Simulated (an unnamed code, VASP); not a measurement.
**Cl in VASP and in the unnamed code**

```xyz
4
Lattice="3.4696 -1.9409 0.0000 3.4696 1.9409 0.0000 0.0000 0.0000 7.9993" Properties=species:S:1:pos:R:3 pbc="T T T"
Cl    3.4696   -1.4488    0.8897
Cl    3.4696   -0.4922    4.8894
Cl    3.4696    1.4488    7.1096
Cl    3.4696    0.4922    3.1099
```

Alike in both runs: functional PBEsol; k mesh 8 × 8 × 4; occupations gaussian, width 0.02 eV; no spin polarisation.

The unnamed code relaxed the structure, and its values are those at the end. VASP's run is a single point on that final structure, the one shown.

```csv
,VASP,unnamed code
version,VASP 6.6.1,unnamed code
potentials or method,"VASP PAW PBE potentials, release 64 (Cl)","scalar-relativistic, plane waves, PAW"
plane-wave cutoff (eV),520,420
valence electrons in the cell,28,28
```

```csv
,VASP,unnamed code,unnamed code less VASP
gap on the k mesh at the Fermi level (eV),2.07,2.02,-0.047
least direct gap on the mesh (eV),2.07,2.02,-0.047
pressure (GPa),-0.3,0.0,+0.28
rms of the force components (eV/Å),0.084,0.001,-0.0827
```

VASP's potentials were made for PBE, not for PBEsol. The functional is the same, so the differences come from potentials, cutoffs and numerics.

Run times:

- unnamed code: 63 s of wall time on 1 thread of an Arm Neoverse V1, started by `dft run input.yaml --threads 1 --pin off --max-ram 2560MiB --backend cpu --events-out ev --progress --plain --runs-dir out`.

Each run was timed once on a shared host, so it is rough. The unnamed code's time covers its whole relaxation, of 9 steps. The unnamed code was a development build. These times show the scale of the cost.
